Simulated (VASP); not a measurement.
# Ga2O3 (C2/m) in VASP: relaxation of cell and atoms with PBEsol

Aim: the relaxation of cell and atoms of Ga2O3 with PBEsol.

Program: VASP 6.6.1. These are calculated values, not measurements. Logs are shortened: lines on timing, memory, paths and dates and some standing lists are left out, and cuts for length are marked.

### 1 The cell of the first run

The structure is monoclinic, space group C2/m (No. 12). The conventional cell has a = 12.455 Å, b = 3.084 Å, c = 5.878 Å, α = 90.00°, β = 103.70°, γ = 90.00°. Within 2.5 Å of Ga (site symmetry m) lie 4 O at 1.86 to 1.90 Å. Ga (site symmetry m) has 6 O at 1.97 to 2.11 Å within 2.6 Å. Within 2.5 Å of O (site symmetry m) lie 3 Ga at 1.86 to 1.97 Å. O (site symmetry m) has 4 Ga at 1.90 to 2.11 Å within 2.5 Å. Within 2.5 Å of O (site symmetry m) lie 3 Ga at 1.86 to 1.97 Å.

### 2 Relaxation of cell and atoms, PBEsol

INCAR

```
PREC = Accurate ; ENCUT = 600
EDIFF = 1E-6 ; ISMEAR = 0
SIGMA = 0.02 ; LREAL = False
LASPH = True ; NELM = 60
ALGO = Normal ; ISIF = 3
LWAVE = False ; LCHARG = False
GGA = PS ; IBRION = 2
NSW = 70 ; EDIFFG = -0.005
KPAR = 4
```

KPOINTS

```
Automatic mesh
0
Gamma
  10 10 6
```

POSCAR

```
Ga2O3
1.0
    6.2274305564     -1.5417565259      0.0114918234
    6.2274305564      1.5417565259      0.0114918234
   -1.4027229082      0.0000000000      5.7076943343
Ga O
4 6
Direct
    0.0899134339      0.0899134339      0.7947233189
    0.9100865661      0.9100865661      0.2052766811
    0.6585007295      0.6585007295      0.3141978909
    0.3414992705      0.3414992705      0.6858021091
    0.1634883779      0.1634883779      0.1092060607
    0.8365116221      0.8365116221      0.8907939393
    0.1737013131      0.1737013131      0.5643594337
    0.8262986869      0.8262986869      0.4356405663
    0.4960195696      0.4960195696      0.2566813629
    0.5039804304      0.5039804304      0.7433186371
```

Potentials or basis: VASP PAW PBE potentials, release 64 (Ga_d, O).

Run with:

```bash
cat potpaw_PBE.64/Ga_d/POTCAR potpaw_PBE.64/O/POTCAR > POTCAR
mpirun -np 4 vasp_std > vasp.out
```

OUTCAR:

```text
PREC = Accurate
   ENCUT = 600
   EDIFF = 1E-6
   ISMEAR = 0
   LREAL = False
   LASPH = True
   NELM = 60
   ISIF = 3
   GGA = PS
   IBRION = 2
   NSW = 70
   EDIFFG = -0.005

 ion  position               nearest neighbor table
   1  0.090  0.090  0.795-   5 1.86  10 1.86  10 1.86   7 1.90
   2  0.910  0.910  0.205-   6 1.86   9 1.86   9 1.86   8 1.90
   3  0.659  0.659  0.314-   5 1.97   5 1.97   9 1.97   8 2.04   7 2.11   7 2.11
   4  0.341  0.341  0.686-   6 1.97   6 1.97  10 1.97   7 2.04   8 2.11   8 2.11
   5  0.163  0.163  0.109-   1 1.86   3 1.97   3 1.97
   6  0.837  0.837  0.891-   2 1.86   4 1.97   4 1.97
   7  0.174  0.174  0.564-   1 1.90   4 2.04   3 2.11   3 2.11
   8  0.826  0.826  0.436-   2 1.90   3 2.04   4 2.11   4 2.11
   9  0.496  0.496  0.257-   2 1.86   2 1.86   3 1.97
  10  0.504  0.504  0.743-   1 1.86   1 1.86   4 1.97

  LATTYP: Found a base centered monoclinic cell.
 ALAT       =    12.4548823193
 B/A-ratio  =     0.2475746436
 C/A-ratio  =     0.4719060261
 COS(beta)  =    -0.2368659726

  Lattice vectors:

 A1 = (   6.2274305564,  -1.5417565259,   0.0114918234)
 A2 = (   6.2274305564,   1.5417565259,   0.0114918234)
 A3 = (  -1.4027229082,   0.0000000000,   5.7076943343)

Analysis of symmetry for initial positions (statically):
=====================================================================
 Subroutine PRICEL returns:
 Original cell was already a primitive cell.

 Routine SETGRP: Setting up the symmetry group for a
 base centered monoclinic supercell.

 Subroutine GETGRP returns: Found  4 space group operations
 (whereof  4 operations were pure point group operations)
 out of a pool of  4 trial point group operations.

The static configuration has the point symmetry C_2h.

Analysis of symmetry for dynamics (positions and initial velocities):
=====================================================================
 Subroutine PRICEL returns:
 Original cell was already a primitive cell.

 Routine SETGRP: Setting up the symmetry group for a
 base centered monoclinic supercell.

 Subroutine GETGRP returns: Found  4 space group operations
 (whereof  4 operations were pure point group operations)
 out of a pool of  4 trial point group operations.

The dynamic configuration has the point symmetry C_2h.

 Subroutine INISYM returns: Found  4 space group operations
 (whereof  4 operations are pure point group operations),
 and found     1 'primitive' translations

----------------------------------------------------------------------------------------

                                     Primitive cell

  volume of cell :     109.6509

  direct lattice vectors                    reciprocal lattice vectors
     6.227430556 -1.541756526  0.011491823     0.080253540 -0.324305422  0.019723109
     6.227430556  1.541756526  0.011491823     0.080253540  0.324305422  0.019723109
    -1.402722908  0.000000000  5.707694334    -0.000323164  0.000000000  0.175122673

  length of vectors
     6.415452952  6.415452952  5.877534021     0.334669446  0.334669446  0.175122972

  position of ions in fractional coordinates (direct lattice)
     0.089913434  0.089913434  0.794723319
     0.910086566  0.910086566  0.205276681
     0.658500729  0.658500729  0.314197891
     0.341499271  0.341499271  0.685802109
     0.163488378  0.163488378  0.109206061
     0.836511622  0.836511622  0.890793939
     0.173701313  0.173701313  0.564359434
     0.826298687  0.826298687  0.435640566
     0.496019570  0.496019570  0.256681363
     0.503980430  0.503980430  0.743318637

  ion indices of the primitive-cell ions
   primitive index   ion index
                 1           1
                 2           2
                 3           3
                 4           4
                 5           5
                 6           6
                 7           7
                 8           8
                 9           9
                10          10

----------------------------------------------------------------------------------------

 KPOINTS: Automatic mesh

Automatic generation of k-mesh.
 Grid dimensions read from file:
 generate k-points for:   10   10    6

 Generating k-lattice:

  Cartesian coordinates                     Fractional coordinates (reciprocal lattice)
     0.008025354 -0.032430542  0.001972311     0.100000000  0.000000000 -0.000000000
     0.008025354  0.032430542  0.001972311     0.000000000  0.100000000 -0.000000000
    -0.000053861  0.000000000  0.029187112     0.000000000  0.000000000  0.166666667

  Length of vectors
     0.033466945  0.033466945  0.029187162

  Shift w.r.t. Gamma in fractional coordinates (k-lattice)
     0.000000000  0.000000000  0.000000000

 Subroutine IBZKPT returns following result:
 ===========================================

 Found    172 irreducible k-points:

 Following reciprocal coordinates:
            Coordinates               Weight
  0.000000  0.000000  0.000000      1.000000
  0.100000  0.000000  0.000000      4.000000
  0.200000  0.000000  0.000000      4.000000
  0.300000 -0.000000  0.000000      4.000000
  0.400000  0.000000 -0.000000      4.000000
  0.500000 -0.000000  0.000000      2.000000
[... 16 lines left out ...]
  0.300000  0.300000  0.000000      2.000000
  0.400000  0.300000 -0.000000      4.000000
 [... further k-points ...]
   k-points           NKPTS =    172   k-points in BZ     NKDIM =    172   number of bands    NBANDS=     52
   number of dos      NEDOS =    301   number of ions     NIONS =     10
   total plane-waves  NPLWV = 139968
   dimension x,y,z NGX =    54 NGY =   54 NGZ =   48
   dimension x,y,z NGXF=   108 NGYF=  108 NGZF=   96
   ions per type =               4   6
   NGX,Y,Z   is equivalent  to a cutoff of  13.99, 13.99, 13.58 a.u.
   NGXF,Y,Z  is equivalent  to a cutoff of  27.99, 27.99, 27.15 a.u.
 SYSTEM =  unknown system
   PREC   = accura    normal or accurate (medium, high low for compatibility)
   ISTART =      0    job   : 0-new  1-cont  2-samecut
   ICHARG =      2    charge: 1-file 2-atom 10-const
   ISPIN  =      1    spin polarized calculation?
   LNONCOLLINEAR =      F non collinear calculations
   LSORBIT =      F    spin-orbit coupling
   LASPH  =      T    aspherical Exc in radial PAW
   ENCUT  =  600.0 eV  44.10 Ry    6.64 a.u.  12.81 12.81 11.74*2*pi/ulx,y,z
   NELM   =     60;   NELMIN=  2; NELMDL= -5     # of ELM steps
   EDIFF  = 0.1E-05   stopping-criterion for ELM
   LREAL  =      F    real-space projection
   EDIFFG = -.5E-02   stopping-criterion for IOM
   NSW    =     70    number of steps for IOM
   IBRION =      2    ionic relax: 0-MD 1-quasi-New 2-CG
   NFREE  =      1    steps in history (QN), initial steepest desc. (CG)
   ISIF   =      3    stress and relaxation
   ISYM   =      2    0-nonsym 1-usesym 2-fastsym
   POTIM  = 0.5000    time-step for ionic-motion
   TEBEG  =    0.0;   TEEND  =   0.0 temperature during run
   PSTRESS=    0.0 pullay stress
   NELECT =      88.0000    total number of electrons
   NUPDOWN=      -1.0000    fix difference up-down
   EMIN   =  10.00;   EMAX   =-10.00  energy-range for DOS
   EFERMI =   0.00;   METHOD = LEGACY
   ISMEAR =     0;   SIGMA  =   0.02  broadening in eV -4-tet -1-fermi 0-gaus
   EFERMI_NEDOS =   21; number of points for ismear=-14 and -15
   IALGO  =     38    algorithm
   IMIX   =      4    mixing-type and parameters
     AMIX     =   0.40;   BMIX     =  1.00
     AMIX_MAG =   1.60;   BMIX_MAG =  1.00
  volume/ion in A,a.u.               =      10.97        74.00
  Fermi-wavevector in a.u.,A,eV,Ry     =   1.521359  2.874951 31.491123  2.314532
  Thomas-Fermi vector in A             =   2.630085
   LORBIT       =      0    0 simple, 1 ext, 2 COOP (PROOUT), +10 PAW based schemes
   GGA     = PS    functional components
   LHFCALC =     F    Hartree Fock is set to
   AEXX    =    0.0000 exact exchange contribution
   IVDW    =     0    specifies the selected vdW correction
   LEPSILON=     F    determine dielectric tensor
   LRPA    =     F    only Hartree local field effects (RPA)
 conjugate gradient relaxation of ions
 non-spin polarized calculation
 Gauss-broadening in eV      SIGMA  =   0.02
  energy-cutoff  :      600.00
  volume of cell :      109.65
 maximum number of plane-waves:      3682
 NGX is ok and might be reduce to    54

--------------------------------------- Ionic step        1  -------------------------------------------

 number of electron      88.0000003 magnetization

 Free energy of the ion-electron system (eV)
  ---------------------------------------------------
  ext. energy  EPLUGINS =         0.00000000
  ---------------------------------------------------
  free energy    TOTEN  =       -63.84172354 eV

  energy without entropy =      -63.84172354  energy(sigma->0) =      -63.84172354

------------------------ aborting loop because EDIFF is reached ----------------------------------------

  FORCE on cell =-STRESS in cart. coord.  units (eV):
  Direction    XX          YY          ZZ          XY          YZ          ZX
  --------------------------------------------------------------------------------------
  -------------------------------------------------------------------------------------
  Total       -4.2296824     -4.5154310     -4.3543145      0.0000000      0.0000000     -0.0539499
  in kB      -61.8024994    -65.9777482    -63.6235755      0.0000000      0.0000000     -0.7882958
  external PRESSURE =     -63.8012744 kB  Pullay stress =       0.0000000 kB
[... 113 lines left out ...]
  FREE ENERGIE OF THE ION-ELECTRON SYSTEM (eV)
  ---------------------------------------------------
  free  energy   TOTEN  =       -63.9178393383 eV

  energy  without entropy=      -63.9178393383  energy(sigma->0) =      -63.91783934

[... ionic steps 4 to 18 ...]

--------------------------------------- Ionic step       19  -------------------------------------------

 number of electron      88.0000006 magnetization

------------------------ aborting loop because EDIFF is reached ----------------------------------------
[... 83 lines left out ...]
--------------------------------------- Ionic step       21  -------------------------------------------

 number of electron      88.0000006 magnetization

 Free energy of the ion-electron system (eV)
  ---------------------------------------------------
  ext. energy  EPLUGINS =         0.00000000
  ---------------------------------------------------
  free energy    TOTEN  =       -63.92158347 eV

  energy without entropy =      -63.92158347  energy(sigma->0) =      -63.92158347

 E-fermi :   3.7721     XC(G=0): -11.8587

 val. band max:        3.6666956323   @ k =   0.5000   0.4000   0.5000
 cond. band min:       5.8911189360   @ k =   0.0000   0.0000   0.0000
 fundamental gap:      2.2244233037
 Fermi energy:         3.7720981524

 k-point     1 :       0.0000    0.0000    0.0000
  band No.  band energies     occupation
      1     -15.1841      2.00000
      2     -13.9994      2.00000
      3     -13.9764      2.00000
      4     -13.8653      2.00000
      5     -13.3883      2.00000
      6     -13.3812      2.00000
[... 1309 lines left out ...]
     51      12.7489      0.00000
     52      13.3750      0.00000

 [... further k-points ...]

------------------------ aborting loop because EDIFF is reached ----------------------------------------

  FORCE on cell =-STRESS in cart. coord.  units (eV):
  Direction    XX          YY          ZZ          XY          YZ          ZX
  --------------------------------------------------------------------------------------
  -------------------------------------------------------------------------------------
  Total       -0.0209017     -0.0075264     -0.0105399      0.0000000      0.0000000     -0.0000500
  in kB       -0.3171363     -0.1141969     -0.1599201      0.0000000      0.0000000     -0.0007581
  external PRESSURE =      -0.1970844 kB  Pullay stress =       0.0000000 kB
[... 25 lines left out ...]
  FREE ENERGIE OF THE ION-ELECTRON SYSTEM (eV)
  ---------------------------------------------------
  free  energy   TOTEN  =       -63.9215834666 eV

  energy  without entropy=      -63.9215834666  energy(sigma->0) =      -63.92158347

 reached required accuracy - stopping structural energy minimisation
```

Run time: 59 min. Hardware: 4 MPI ranks of Intel Xeon 6975P-C (Granite Rapids), shared host; peak memory 1 GiB.

What came out:

```yaml
Free_energy: -63.9216 eV
Relaxed_volume: 10.56 Å³/atom
Relaxed_cell: a = 6.324 Å, b = 6.324 Å, c = 5.810 Å, α = 103.29°, β = 103.29°, γ = 27.90°
Space_group_after_relaxing_to_0.1_Å: C2/m (No. 12)
Energy_gained_by_relaxing: 8.0 meV/atom
Ionic_steps: 21
Pressure_after_relaxing: 0.0 GPa
Largest_force_after_relaxing: 0.005 eV/Å
Band_gap_on_the_k_mesh: 2.22 eV (least direct gap 2.25 eV)
```

Forces in eV/Å, atoms in the order of the input:
```
Ga   0.002  0.000  0.003
Ga  -0.002  0.000 -0.003
Ga  -0.005  0.000  0.000
Ga   0.005  0.000  0.000
O   -0.001  0.000  0.003
O    0.001  0.000 -0.003
O    0.000  0.000 -0.002
O    0.000  0.000  0.002
O    0.002  0.000 -0.003
O   -0.002  0.000  0.003
```

The path:
| step | energy change (eV) | largest force (eV/Å) | pressure (GPa) | volume (Å³) |
| --- | --- | --- | --- | --- |
| 1 | 0.0000 | 0.1074 | -6.38 | 109.65 |
| 2 | -0.0151 | 0.3340 | 6.30 | 102.87 |
| 3 | -0.0761 | 0.1386 | -0.10 | 105.99 |
| 4 | -0.0761 | 0.1428 | 0.11 | 105.91 |
| 5 | -0.0779 | 0.0781 | 0.10 | 105.75 |
| 6 | -0.0779 | 0.0778 | 0.08 | 105.77 |
| 7 | -0.0786 | 0.0503 | -0.08 | 105.81 |
| 8 | -0.0786 | 0.0449 | -0.13 | 105.83 |
| 9 | -0.0791 | 0.0282 | 0.02 | 105.73 |
| 10 | -0.0793 | 0.0307 | 0.11 | 105.64 |
| 11 | -0.0795 | 0.0365 | -0.09 | 105.69 |
| 12 | -0.0795 | 0.0361 | -0.08 | 105.69 |
| 13 | -0.0797 | 0.0290 | 0.02 | 105.63 |
| 14 | -0.0797 | 0.0269 | 0.11 | 105.60 |
| 15 | -0.0798 | 0.0111 | -0.13 | 105.65 |
| 16 | -0.0798 | 0.0134 | -0.03 | 105.64 |
| 17 | -0.0799 | 0.0068 | 0.05 | 105.61 |
| 18 | -0.0799 | 0.0051 | -0.02 | 105.62 |
| 19 | -0.0799 | 0.0063 | -0.02 | 105.61 |
| 20 | -0.0799 | 0.0042 | 0.13 | 105.59 |
| 21 | -0.0799 | 0.0049 | -0.02 | 105.60 |

Final structure:
```
CELL_PARAMETERS angstrom
6.13718 -1.52421 0.00883
6.13718 1.52421 0.00883
-1.38471 0.00000 5.64220
ATOMIC_POSITIONS crystal
Ga 0.09036 0.09036 0.79500
Ga 0.90964 0.90964 0.20500
Ga 0.65881 0.65881 0.31397
Ga 0.34119 0.34119 0.68603
O 0.16532 0.16532 0.10906
O 0.83468 0.83468 0.89094
O 0.17319 0.17319 0.56271
O 0.82681 0.82681 0.43729
O 0.49633 0.49633 0.25600
O 0.50367 0.50367 0.74400
```

Caveat: the PAW data sets were made with another functional, which shifts forces and pressure a little. A k mesh can miss the band edges.
